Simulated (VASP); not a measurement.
Wanted: the native input for a VASP 6.6.1 run.

```yaml
Task: single point
Functional: PBEsol
Potentials_or_basis: VASP PAW PBE potentials, release 64 (Pt)
Cutoff: 500 eV
k_mesh: 22 × 22 × 22
Occupations: gaussian, width 0.15 eV
Spin: no spin polarisation
Dipole_correction: no
Further_INCAR_settings: ALGO = Normal; EDIFF = 1e-06; NBANDS = 11
```

The structure of Pt lies in POSCAR:

```
Pt
1.0
   -1.6475888000      1.6475888000      1.4574824000
    1.6475888000     -1.6475888000      1.4574824000
    1.6475888000      1.6475888000     -1.4574824000
Pt
1
Direct
    0.0000000000      0.0000000000      0.0000000000
```

This cell differs from its parent crystal: strain +0.040 along x and y, -0.080 along z.

The input as run:

INCAR

```
PREC = Accurate ; ENCUT = 500
EDIFF = 1E-6 ; ISMEAR = 0
SIGMA = 0.15 ; LREAL = False
LASPH = True ; NELM = 120
ALGO = Normal ; ISIF = 2
LWAVE = False ; LCHARG = False
GGA = PS ; NBANDS = 11
GGA_COMPAT = False
```

KPOINTS

```
Automatic mesh
0
Gamma
  22 22 22
```

Potentials or basis: VASP PAW PBE potentials, release 64 (Pt).

Launch:

```console
$ cat potpaw_PBE.64/Pt/POTCAR > POTCAR
$ mpirun -np 1 vasp_std > vasp.out
```

Results of the run:

| Quantity | Value |
| --- | --- |
| Pressure | -11.0 GPa |
| Band gap on the k mesh | zero (bands 5 and 6 overlap by 2.11 eV) |

Caveat: the cell differs from its parent crystal (strain +0.040 along x and y, -0.080 along z); the stress differs along the axes, from -18 to -7 GPa; the PAW data sets were made with another functional, which shifts forces and pressure a little; spin-orbit coupling is left out, which moves the levels of the heavy elements.

It took 110 s on 1 thread of Intel Xeon 8481C (shared host), peak memory 0.24 GiB.
